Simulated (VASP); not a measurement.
Input of a VASP 6.6.1 run:

File INCAR:

```
SYSTEM = Ga16NO23
  ALGO = Normal
  EDIFF = 1E-6
  ENCUT = 520
  GGA = PE
  ISIF = 2
  ISMEAR = 0
  LASPH = .True.
  LCHARG = .False.
  LREAL = Auto
  LWAVE = .False.
  NBANDS = 202
  NELECT = 352.0
  NELM = 60
  PREC = Accurate
  SIGMA = 0.01
```

The input KPOINTS:

```
Automatic mesh
0
Gamma
  1 1 1
  0.25 0.25 0.25
```

File POSCAR:

```
Ga16NO23
1.0
    2.5289754500      1.4601046700      4.5413080100
   -5.0579508900      2.9202093400      9.0826160100
    0.0000000000     -5.8404185800      9.0826160400
Ga O N
16 23 1
Direct
    0.8407728483      0.4332772805      0.4244022650
    0.6272755539      0.3299588601      0.3240477743
    0.1426428172      0.0740747540      0.0706648063
    0.3520388396      0.1790487550      0.1778939462
    0.8585043039      0.4285794132      0.9241169629
    0.6452314010      0.3212379743      0.8220648088
    0.1410322869      0.0724011205      0.5709754942
    0.3544780028      0.1759056209      0.6774619965
    0.8553273502      0.9300128002      0.4263936909
    0.6455298718      0.8222746396      0.3210899183
    0.1527837853      0.5717775842      0.0716899215
    0.3639870946      0.6766793316      0.1836825013
    0.8574670626      0.9260051098      0.9277737645
    0.6454288515      0.8207247064      0.8220236994
    0.1460613511      0.5689021384      0.5638144863
    0.3538212415      0.6759609044      0.6758511744
    0.7495035560      0.2221137619      0.0252908884
    0.4464762642      0.0268952483      0.3737070277
    0.0668544351      0.3743565068      0.2175632487
    0.2360375620      0.2747804246      0.4750766377
    0.9393704522      0.1294789624      0.2763130429
    0.5595891345      0.4730867768      0.1179435511
    0.7485218581      0.2150609244      0.5311570159
    0.4462122605      0.0260501981      0.8749484330
    0.0527140153      0.3721318240      0.7259134598
    0.2507098041      0.2755229601      0.9717038507
    0.9461097302      0.1228001692      0.7786005366
    0.5558256386      0.4728085918      0.6281081246
    0.7568707664      0.7247628421      0.0224697547
    0.0506610919      0.8791115648      0.2216903440
    0.2487953974      0.7797229116      0.4715202384
    0.9520239851      0.6281087207      0.2727378663
    0.5513064531      0.9737394449      0.1245500642
    0.7452043467      0.7258993105      0.5251571301
    0.4454573205      0.5276899677      0.8730967665
    0.0544183593      0.8738680850      0.7221779703
    0.2519041642      0.7778680261      0.9727196473
    0.9459131807      0.6258572473      0.7727571254
    0.5510806700      0.9717558279      0.6251996578
    0.4568637939      0.5208726042      0.3744239778
```

Potentials or basis: VASP PAW PBE potentials, release 64 (Ga_d, O, N).

Launch:

```bash
$ cat potpaw_PBE.64/Ga_d/POTCAR potpaw_PBE.64/O/POTCAR potpaw_PBE.64/N/POTCAR > POTCAR
$ mpirun -np 1 vasp_std > vasp.out
```

Predict the largest force.

0.055 eV/Å.

Forces in eV/Å, atoms in the order of the input:
```
Ga  -0.017 -0.004 -0.018
Ga  -0.016  0.003  0.018
Ga  -0.001  0.000 -0.010
Ga  -0.002 -0.002  0.009
Ga  -0.001  0.000  0.012
Ga   0.001 -0.002 -0.012
Ga   0.003 -0.002 -0.017
Ga  -0.004  0.008  0.009
Ga   0.002 -0.005  0.010
Ga   0.007  0.004 -0.018
Ga  -0.006 -0.006 -0.013
Ga   0.029 -0.041  0.023
Ga   0.000  0.000  0.011
Ga   0.000  0.002 -0.013
Ga   0.025  0.036 -0.023
Ga  -0.002  0.003  0.013
O    0.004 -0.001  0.000
O    0.002 -0.002  0.002
O    0.006  0.000 -0.006
O   -0.004  0.002  0.000
O   -0.009  0.001  0.000
O   -0.002  0.005  0.003
O    0.007  0.005  0.001
O    0.002 -0.001  0.002
O    0.000 -0.004  0.003
O    0.002  0.001  0.001
O    0.000  0.000  0.004
O   -0.004 -0.001 -0.005
O   -0.001  0.001 -0.004
O   -0.002  0.002 -0.002
O   -0.003 -0.005 -0.001
O    0.000  0.002  0.005
O   -0.003  0.001  0.003
O   -0.003 -0.006  0.009
O   -0.001  0.001  0.001
O    0.000 -0.001  0.003
O    0.003 -0.008  0.008
O    0.006  0.006 -0.008
O    0.000 -0.001 -0.003
N   -0.015  0.009  0.002
```

Caveat: the k points lie up to 1.17 Å⁻¹ apart, too coarse for converged energies, forces and pressures; the cell carries a net charge on a neutralising background, which shifts energy and pressure.

Time and hardware: the PBE single point behind this (40 atoms in its input) took 11 min (wall time) on one MPI rank of Intel Xeon 6975P-C (Granite Rapids). The host was shared with other jobs.
